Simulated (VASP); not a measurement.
A run of VASP 6.6.1:

The input INCAR:

```
SYSTEM = MnO
PREC = Accurate
ENCUT = 520
EDIFF = 1E-7
ISMEAR = -1
SIGMA = 0.05
LREAL = .False.
LASPH = .True.
NELM = 150
ALGO = Normal
ISIF = 2
LWAVE = .False.
LCHARG = .False.
ISPIN = 2
MAGMOM = 4 0
LORBIT = 11
LMAXMIX = 4
GGA = PE
NBANDS = 20
```

File KPOINTS:

```
Automatic mesh
0
Gamma
  13 13 13
  0 0 0
```

Contents of POSCAR:

```
MnO
1.0
    0.0000000000      2.1972838340      2.1972838340
    2.1972838340      0.0000000000      2.1972838340
    2.1972838340      2.1972838340      0.0000000000
Mn O
1 1
Direct
    0.0000000000      0.0000000000      0.0000000000
    0.5000000000      0.5000000000      0.5000000000
```

Potentials or basis: VASP PAW PBE potentials, release 64 (Mn_pv, O).

Run with:

```bash
$ cat potpaw_PBE.64/Mn_pv/POTCAR potpaw_PBE.64/O/POTCAR > POTCAR
$ mpirun -np 1 vasp_std > vasp.out
```

Hardware: 1 thread of Intel(R) Xeon(R) 6975P-C (Granite Rapids), with other jobs on the host.

Task: Estimate the wall time of this run.

Result: It took 24 s on 1 thread of Intel(R) Xeon(R) 6975P-C (Granite Rapids), on a shared host, peak memory 0.18 GiB. Counts: scf iterations 15, k points 84.
